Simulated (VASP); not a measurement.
# MoS2 in VASP: further runs

MoS2 is run at these levels: PBE+D3(BJ), r2SCAN; tasks: single point.

All numbers are computed with VASP 6.6.1; they aren't measurements. Logs are shortened: lines on timing, memory, paths and dates and some standing lists are left out, and cuts for length are marked.

## 1. The cell of the first run

The cell holds a slab with vacuum, 6 atoms: a = 3.127 Å, b = 3.127 Å, c = 44.353 Å, α = 90.00°, β = 90.00°, γ = 120.00°.

## 2. Single point, PBE+D3(BJ) (equal strain along x and y -0.008, then relaxed in part)

File INCAR:

```
ALGO = Normal
DIPOL = 0.5 0.5 0.500
EDIFF = 1E-6
ENCUT = 400
GGA = PE
GGA_COMPAT = False
IDIPOL = 3
ISIF = 2
ISMEAR = 0
IVDW = 12
LASPH = True
LCHARG = False
LDIPOL = True
LREAL = False
LWAVE = False
NBANDS = 35
NELM = 120
NELMDL = -8
PREC = Accurate
SIGMA = 0.02
```

File KPOINTS:

```
k-points
0
Gamma
  12 12 1
```

File POSCAR:

```
MoS2
1.0
    3.1265472713      0.0000000000      0.0000000000
   -1.5632736357      2.7076693630      0.0000000000
    0.0000000000      0.0000000000     44.3528702949
S Mo
4 2
Direct
    0.3333333333      0.6666666667      0.3959188834
    0.3333333333      0.6666666667      0.4669635908
    0.6666666667      0.3333333333      0.5330364092
    0.6666666667      0.3333333333      0.6040811166
    0.6666666667      0.3333333333      0.4314578489
    0.3333333333      0.6666666667      0.5685421511
```

Potentials or basis: VASP PAW PBE potentials, release 64 (S, Mo_sv).

The run is started by

```sh
cat potpaw_PBE.64/S/POTCAR potpaw_PBE.64/Mo_sv/POTCAR > POTCAR
mpirun -np 1 vasp_std > vasp.out
```

OUTCAR:

```text
EDIFF = 1E-6
   ENCUT = 400
   GGA = PE
   ISIF = 2
   ISMEAR = 0
   IVDW = 12
   LASPH = True
   LREAL = False
   NELM = 120
   NELMDL = -8
   PREC = Accurate
 IVDW          = 12

 ion  position               nearest neighbor table
   1  0.333  0.667  0.396-   5 2.40   5 2.40   5 2.40
   2  0.333  0.667  0.467-   5 2.40   5 2.40   5 2.40
   3  0.667  0.333  0.533-   6 2.40   6 2.40   6 2.40
   4  0.667  0.333  0.604-   6 2.40   6 2.40   6 2.40
   5  0.667  0.333  0.431-   2 2.40   2 2.40   2 2.40   1 2.40   1 2.40   1 2.40
   6  0.333  0.667  0.569-   3 2.40   3 2.40   3 2.40   4 2.40   4 2.40   4 2.40

  LATTYP: Found a hexagonal cell.
 ALAT       =     3.1265472713
 C/A-ratio  =    14.1858946775

  Lattice vectors:

 A1 = (   3.1265472713,   0.0000000000,   0.0000000000)
 A2 = (  -1.5632736357,   2.7076693630,   0.0000000000)
 A3 = (   0.0000000000,   0.0000000000,  44.3528702949)

Analysis of symmetry for initial positions (statically):
=====================================================================
 Subroutine PRICEL returns:
 Original cell was already a primitive cell.

 Routine SETGRP: Setting up the symmetry group for a
 hexagonal supercell.

 Subroutine GETGRP returns: Found 12 space group operations
 (whereof 12 operations were pure point group operations)
 out of a pool of 24 trial point group operations.

The static configuration has the point symmetry D_3d.

Analysis of symmetry for dynamics (positions and initial velocities):
=====================================================================
 Subroutine PRICEL returns:
 Original cell was already a primitive cell.

 Routine SETGRP: Setting up the symmetry group for a
 hexagonal supercell.

 Subroutine GETGRP returns: Found 12 space group operations
 (whereof 12 operations were pure point group operations)
 out of a pool of 24 trial point group operations.

The dynamic configuration has the point symmetry D_3d.

 Subroutine INISYM returns: Found 12 space group operations
 (whereof 12 operations are pure point group operations),
 and found     1 'primitive' translations

----------------------------------------------------------------------------------------

                                     Primitive cell

  volume of cell :     375.4762

  direct lattice vectors                    reciprocal lattice vectors
     3.126547271  0.000000000  0.000000000     0.319841638  0.184660656  0.000000000
    -1.563273636  2.707669363  0.000000000     0.000000000  0.369321311  0.000000000
     0.000000000  0.000000000 44.352870295     0.000000000  0.000000000  0.022546455

  length of vectors
     3.126547271  3.126547271 44.352870295     0.369321311  0.369321311  0.022546455

  position of ions in fractional coordinates (direct lattice)
     0.333333333  0.666666667  0.395918883
     0.333333333  0.666666667  0.466963591
     0.666666667  0.333333333  0.533036409
     0.666666667  0.333333333  0.604081117
     0.666666667  0.333333333  0.431457849
     0.333333333  0.666666667  0.568542151

  ion indices of the primitive-cell ions
   primitive index   ion index
                 1           1
                 2           2
                 3           3
                 4           4
                 5           5
                 6           6

----------------------------------------------------------------------------------------

 KPOINTS: k-points

Automatic generation of k-mesh.
 Grid dimensions read from file:
 generate k-points for:   12   12    1

 Generating k-lattice:

  Cartesian coordinates                     Fractional coordinates (reciprocal lattice)
     0.026653470  0.015388388  0.000000000     0.083333333  0.000000000  0.000000000
     0.000000000  0.030776776  0.000000000     0.000000000  0.083333333  0.000000000
     0.000000000  0.000000000  0.022546455     0.000000000  0.000000000  1.000000000

  Length of vectors
     0.030776776  0.030776776  0.022546455

  Shift w.r.t. Gamma in fractional coordinates (k-lattice)
     0.000000000  0.000000000  0.000000000

 Subroutine IBZKPT returns following result:
 ===========================================

 Found     19 irreducible k-points:

 Following reciprocal coordinates:
            Coordinates               Weight
  0.000000  0.000000  0.000000      1.000000
  0.083333  0.000000  0.000000      6.000000
  0.166667  0.000000  0.000000      6.000000
  0.250000  0.000000  0.000000      6.000000
  0.333333  0.000000  0.000000      6.000000
  0.416667  0.000000  0.000000      6.000000
[... 11 lines left out ...]
  0.333333  0.250000  0.000000     12.000000
  0.333333  0.333333  0.000000      2.000000
   k-points           NKPTS =     19   k-points in BZ     NKDIM =     19   number of bands    NBANDS=     35
   number of dos      NEDOS =    301   number of ions     NIONS =      6
   total plane-waves  NPLWV = 117600
   dimension x,y,z NGX =    20 NGY =   20 NGZ =  294
   dimension x,y,z NGXF=    40 NGYF=   40 NGZF=  588
   ions per type =               4   2
   NGX,Y,Z   is equivalent  to a cutoff of  10.63, 10.63, 11.02 a.u.
   NGXF,Y,Z  is equivalent  to a cutoff of  21.27, 21.27, 22.04 a.u.
 SYSTEM =  unknown system
   PREC   = accura    normal or accurate (medium, high low for compatibility)
   ISTART =      0    job   : 0-new  1-cont  2-samecut
   ICHARG =      2    charge: 1-file 2-atom 10-const
   ISPIN  =      1    spin polarized calculation?
   LNONCOLLINEAR =      F non collinear calculations
   LSORBIT =      F    spin-orbit coupling
   LASPH  =      T    aspherical Exc in radial PAW
   ENCUT  =  400.0 eV  29.40 Ry    5.42 a.u.   5.10  5.10 72.33*2*pi/ulx,y,z
   NELM   =    120;   NELMIN=  2; NELMDL= -8     # of ELM steps
   EDIFF  = 0.1E-05   stopping-criterion for ELM
   LREAL  =      F    real-space projection
   EDIFFG = 0.1E-04   stopping-criterion for IOM
   NSW    =      0    number of steps for IOM
   IBRION =     -1    ionic relax: 0-MD 1-quasi-New 2-CG
   NFREE  =      0    steps in history (QN), initial steepest desc. (CG)
   ISIF   =      2    stress and relaxation
   ISYM   =      2    0-nonsym 1-usesym 2-fastsym
   POTIM  = 0.5000    time-step for ionic-motion
   TEBEG  =    0.0;   TEEND  =   0.0 temperature during run
   PSTRESS=    0.0 pullay stress
   NELECT =      52.0000    total number of electrons
   NUPDOWN=      -1.0000    fix difference up-down
   EMIN   =  10.00;   EMAX   =-10.00  energy-range for DOS
   EFERMI =   0.00;   METHOD = LEGACY
   ISMEAR =     0;   SIGMA  =   0.02  broadening in eV -4-tet -1-fermi 0-gaus
   EFERMI_NEDOS =   21; number of points for ismear=-14 and -15
   IALGO  =     38    algorithm
   IMIX   =      4    mixing-type and parameters
     AMIX     =   0.40;   BMIX     =  1.00
     AMIX_MAG =   1.60;   BMIX_MAG =  1.00
  volume/ion in A,a.u.               =      62.58       422.31
  Fermi-wavevector in a.u.,A,eV,Ry     =   0.846997  1.600592  9.760871  0.717404
  Thomas-Fermi vector in A             =   1.962433
   LORBIT       =      0    0 simple, 1 ext, 2 COOP (PROOUT), +10 PAW based schemes
   GGA     = PE    functional components
   LHFCALC =     F    Hartree Fock is set to
   AEXX    =    0.0000 exact exchange contribution
   IVDW    =    12    specifies the selected vdW correction
   LEPSILON=     F    determine dielectric tensor
   LRPA    =     F    only Hartree local field effects (RPA)
 non-spin polarized calculation
 Gauss-broadening in eV      SIGMA  =   0.02
  energy-cutoff  :      400.00
  volume of cell :      375.48
 maximum number of plane-waves:      6865
   NGX = 11   NGY = 11   NGZ =145

 dipolmoment           0.000000      0.000000     -0.000000 electrons x Angstroem

 number of electron      52.0000002 magnetization

 dipolmoment           0.000000      0.000000      0.000000 electrons x Angstroem

 Free energy of the ion-electron system (eV)
  ---------------------------------------------------
  ext. energy  EPLUGINS =         0.00000000
  ---------------------------------------------------
  free energy    TOTEN  =       -43.57000797 eV

  energy without entropy =      -43.57000797  energy(sigma->0) =      -43.57000797

 E-fermi :  -1.7417     XC(G=0):  -3.2973

 val. band max:       -1.8390681010   @ k =   0.0000   0.0000   0.0000
 cond. band min:      -0.5722454876   @ k =   0.1667   0.1667   0.0000
 fundamental gap:      1.2668226134
 Fermi energy:        -1.7417195184

 k-point     1 :       0.0000    0.0000    0.0000
  band No.  band energies     occupation
      1     -63.0469      2.00000
      2     -63.0469      2.00000
      3     -37.2292      2.00000
      4     -37.2289      2.00000
      5     -36.9562      2.00000
      6     -36.9562      2.00000
[... 27 lines left out ...]
     34       0.9167      0.00000
     35       3.1969      0.00000

 k-point     2 :       0.0833    0.0000    0.0000
  band No.  band energies     occupation
      1     -63.0438      2.00000
      2     -63.0438      2.00000
      3     -37.2233      2.00000
      4     -37.2230      2.00000
      5     -36.9866      2.00000
      6     -36.9865      2.00000
[... 27 lines left out ...]
     34       0.8686      0.00000
     35       3.3551      0.00000

 k-point     3 :       0.1667    0.0000    0.0000
  band No.  band energies     occupation
      1     -63.0352      2.00000
      2     -63.0352      2.00000
      3     -37.2067      2.00000
      4     -37.2066      2.00000
      5     -37.0694      2.00000
      6     -37.0694      2.00000
[... 27 lines left out ...]
     34       1.2996      0.00000
     35       3.7751      0.00000
[... 533 lines left out ...]
 k-point    18 :       0.3333    0.2500    0.0000
  band No.  band energies     occupation
      1     -62.9952      2.00000
      2     -62.9952      2.00000
      3     -37.3227      2.00000
      4     -37.3226      2.00000
      5     -37.1878      2.00000
      6     -37.1878      2.00000
[... 27 lines left out ...]
     34       2.8398      0.00000
     35       4.7912      0.00000

 k-point    19 :       0.3333    0.3333    0.0000
  band No.  band energies     occupation
      1     -62.9936      2.00000
      2     -62.9936      2.00000
      3     -37.2887      2.00000
      4     -37.2887      2.00000
      5     -37.2405      2.00000
      6     -37.2405      2.00000
[... 27 lines left out ...]
     34       2.8571      0.00000
     35       4.7283      0.00000

------------------------ aborting loop because EDIFF is reached ----------------------------------------

 vacuum level on the upper side and lower side of the slab       (xc-potential included)        -0.139        -0.139

 Edisp (eV)   -2.28353

 E8    (eV) :    -0.9542

  FORCE on cell =-STRESS in cart. coord.  units (eV):
  Direction    XX          YY          ZZ          XY          YZ          ZX
  --------------------------------------------------------------------------------------
  -------------------------------------------------------------------------------------
  Total       1.22271     1.22271    -0.31882    -0.00000     0.00000     0.00000
  in kB       5.21735     5.21735    -1.36042    -0.00000     0.00000     0.00000
  external pressure =        3.02 kB  Pullay stress =        0.00 kB

 VOLUME and BASIS-vectors are now :
 -----------------------------------------------------------------------------
  energy-cutoff  :      400.00
  volume of cell :      375.48
      direct lattice vectors                 reciprocal lattice vectors
     3.126547271  0.000000000  0.000000000     0.319841638  0.184660656  0.000000000
    -1.563273636  2.707669363  0.000000000     0.000000000  0.369321311  0.000000000
     0.000000000  0.000000000 44.352870295     0.000000000  0.000000000  0.022546455

 POSITION                                       TOTAL-FORCE (eV/Angst)
 -----------------------------------------------------------------------------------
     -0.00000      1.80511     17.56014        -0.000000     -0.000000      0.011019
     -0.00000      1.80511     20.71118        -0.000000     -0.000000     -0.010324
      1.56327      0.90256     23.64169        -0.000000      0.000000      0.010324
      1.56327      0.90256     26.79273         0.000000      0.000000     -0.011019
      1.56327      0.90256     19.13639        -0.000000     -0.000000      0.000914
     -0.00000      1.80511     25.21648         0.000000      0.000000     -0.000914
 -----------------------------------------------------------------------------------
    total drift:                               -0.000000      0.000000      0.000000

  FREE ENERGIE OF THE ION-ELECTRON SYSTEM (eV)
  ---------------------------------------------------
  free  energy   TOTEN  =       -45.8535356344 eV

  energy  without entropy=      -45.8535356344  energy(sigma->0) =      -45.85353563

 vacuum level on the upper side and lower side of the slab         3.514         3.514
```

Wall time 6.2 min (1 thread of Intel Xeon (Emerald Rapids), shared host); peak memory 0.42 GiB.

Results:

| Item | Value |
| --- | --- |
| Free energy | -45.8535 eV |
| Largest force | 0.011 eV/Å |
| Band gap on the k mesh | 1.27 eV (least direct gap 1.84 eV) |
| Dispersion energy per atom | -0.381 eV |

Forces in eV/Å, atoms in the order of the input:
```
S    0.000  0.000  0.011
S    0.000  0.000 -0.010
S    0.000  0.000  0.010
S    0.000  0.000 -0.011
Mo   0.000  0.000  0.001
Mo   0.000  0.000 -0.001
```

Levels at points of the mesh, in eV from the valence-band top:
```
           k point  band 24  band 25  band 26  band 27  band 28  band 29
(0.00, 0.00, 0.00)    -1.78    -0.78     0.00     2.47     2.47     2.50
(0.50, 0.00, 0.00)    -1.19    -1.12    -1.07     2.04     2.06     2.44
```

Caveat: the cell differs from its parent crystal (equal strain along x and y -0.008, then relaxed in part).

[end of part 1 of 2]
